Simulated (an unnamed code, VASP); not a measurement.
HfTi4Si: VASP beside the unnamed code

```xyz
6
Lattice="0.0000 3.7440 3.7440 3.7440 0.0000 3.7440 3.7440 3.7440 0.0000" Properties=species:S:1:pos:R:3 pbc="T T T"
Hf    5.6160    5.6160    5.6160
Ti    2.8295    4.6585    4.6585
Ti    2.8295    2.8295    2.8295
Ti    4.6585    2.8295    4.6585
Ti    4.6585    4.6585    2.8295
Si    0.0000    0.0000    0.0000
```

Change from the starting cell: species swapped into the CeYFe4 type (F-43m, No. 216).

Alike in both runs: task relaxation of cell and atoms; functional PBE; k mesh 10 × 10 × 10; occupations gaussian, width 0.1 eV; no spin polarisation.

```csv
,VASP,unnamed code
version,VASP 6.6.1,unnamed code
potentials or method,"VASP PAW PBE potentials, release 64 (Hf_pv, Ti_sv, Si)","scalar-relativistic, plane waves, PAW"
plane-wave cutoff (eV),600,420
valence electrons in the cell,62,78
```

```tsv
	VASP	unnamed code	unnamed code less VASP
gap on the k mesh at the Fermi level, each at its own relaxed structure (eV)	none	none	-
relaxed volume (Å³/atom)	17.53	17.58	+0.052
relaxed length of the cell vector where the two differ most in proportion (Å)	5.299	5.304	+0.0052
```

A gap of «none» marks a metal or a gap that the smearing closes. VASP's potentials hold 62 valence electrons a cell and the unnamed code's 78, so a difference there can come from the potentials and not from the codes.

Neither program's run includes spin-orbit coupling.

Time and hardware:

- unnamed code: 121 s of wall time on 1 thread of an AMD EPYC 7R43 (Zen 3), started by `dft run input.yaml --threads 1 --pin off --max-ram 2560MiB --backend cpu --events-out ev --progress --plain --runs-dir out`.

Each run was timed once on a host shared with other jobs, which can slow it. The unnamed code's time covers its whole relaxation, of 4 steps. The unnamed code was a development build. These times show the scale of the cost.
